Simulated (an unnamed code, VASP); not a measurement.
One calculation of Cd3Te2Se, two programs

```xyz
6
Lattice="-2.2918 2.2918 9.6950 2.2918 -2.2918 9.6950 2.2918 2.2918 -9.6950" Properties=species:S:1:pos:R:3 pbc="T T T"
Cd    0.0000    0.0000   16.0079
Cd    0.0000    0.0000    9.6950
Cd    0.0000    0.0000    3.3821
Te    2.2918    0.0000    8.0015
Te    2.2918    0.0000    1.6934
Se    0.0000    2.2918    4.8475
```

Alike in both runs: functional PBE; k mesh 6 × 6 × 6; occupations gaussian, width 0.1 eV; no spin polarisation.

The unnamed code relaxed the structure, and its values are those at the end. VASP's run is a single point on that final structure, the one shown.

```csv
,VASP,unnamed code
version,VASP 6.6.1,unnamed code
potentials or method,"VASP PAW PBE potentials, release 64 (Cd, Te, Se)","scalar-relativistic, plane waves, PAW"
plane-wave cutoff (eV),520,420
valence electrons in the cell,54,108
```

The unnamed code gave:

- gap on the k mesh at the Fermi level (eV): 0.45
- least direct gap on the mesh (eV): 0.45
- pressure (GPa): 0.0
- rms of the force components (eV/Å): 0.001

**Question.** What did VASP give for the same quantities?

**Answer.** gap on the k mesh at the Fermi level (eV): 0.45; least direct gap on the mesh (eV): 0.45; pressure (GPa): 0.2; rms of the force components (eV/Å): 0.003.

VASP's potentials hold 54 valence electrons a cell and the unnamed code's 108, so a difference there can come from the potentials and not from the codes.

Spin-orbit coupling is off throughout.

Cost of the runs:

|  | unnamed code | VASP |
| --- | --- | --- |
| wall time | 196 s | not given |
| run on | 1 thread | 1 core |
| processor | Arm Neoverse V1 | Intel Xeon 6975P-C (Granite Rapids) |
| launch command | `dft run input.yaml --threads 1 --pin off --max-ram 2560MiB --backend cpu --events-out ev --progress --plain --runs-dir out` | `mpirun -np 1 vasp_std > vasp.out` |

Each run was timed once on a host shared with other jobs, which can slow it. The unnamed code's time covers its whole relaxation, of 5 steps. The unnamed code was a development build.
